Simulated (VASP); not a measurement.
Here is a VASP 6.6.1 calculation.

The input POSCAR:

```
Si
1.0
   -3.8319083593      0.0000000000      0.0000000000
    0.0000000000      0.0000000000     -6.3418199252
    0.0000000000     -6.6370599682      0.0000000000
Si
8
Direct
    0.4673791781      0.9369091215      0.1666666667
    1.0326208219      0.9369091215      0.6666666667
   -0.0326208219      0.4369091215      0.3333333333
    0.5326208219      0.4369091215      0.8333333333
    0.5326208219      0.5630908785      0.1666666667
    0.9673791781      0.5630908785      0.6666666667
    0.0326208219      0.0630908785      0.3333333333
    0.4673791781      0.0630908785      0.8333333333
```

INCAR.step1

```
  PREC = Accurate
  ENCUT = 550
  ISMEAR = 0
  SIGMA = 0.05
  LREAL = F
  LASPH = T
  NELM = 120
  NBANDS = 26
  GGA = PE
  ALGO = Normal
  EDIFF = 1E-5
  LWAVE = T
  LCHARG = F
  GGA_COMPAT = F
```

INCAR.step2

```
  PREC = Accurate
  ENCUT = 550
  EDIFF = 1E-6
  ISMEAR = 0
  SIGMA = 0.05
  LREAL = F
  LASPH = T
  NELM = 120
  ALGO = Normal
  ISIF = 2
  LWAVE = F
  LCHARG = T
  METAGGA = R2SCAN
  LMIXTAU = T
  LELF = T
  LVHAR = T
  NBANDS = 26
  ISTART = 1
  GGA_COMPAT = F
```

Contents of KPOINTS:

```
Automatic mesh
0
Gamma
  8 4 4
```

Potentials or basis: VASP PAW PBE potentials, release 64 (Si).

Run with:

```sh
$ cat potpaw_PBE.64/Si/POTCAR > POTCAR
$ cp INCAR.step1 INCAR
$ mpirun -np 1 vasp_std > vasp.out
$ cp INCAR.step2 INCAR
$ mpirun -np 1 vasp_std > vasp.out
```

(1) Estimate the largest force.

(2) What does it give for the pressure?

(3) What does it give for the band gap on the k mesh?

Results:

(1) 3.310 eV/Å.

(2) 2.6 GPa.

(3) 0.19 eV.

Caveat: the cell differs from its parent crystal (atoms displaced along a vibrational mode); the PAW data sets were made with another functional, which shifts forces and pressure a little.

The r2SCAN single point behind this (8 atoms in its input) needed 15 min (wall time) on one MPI rank of virtual AMD Turin. The host was shared, so the time is rough.
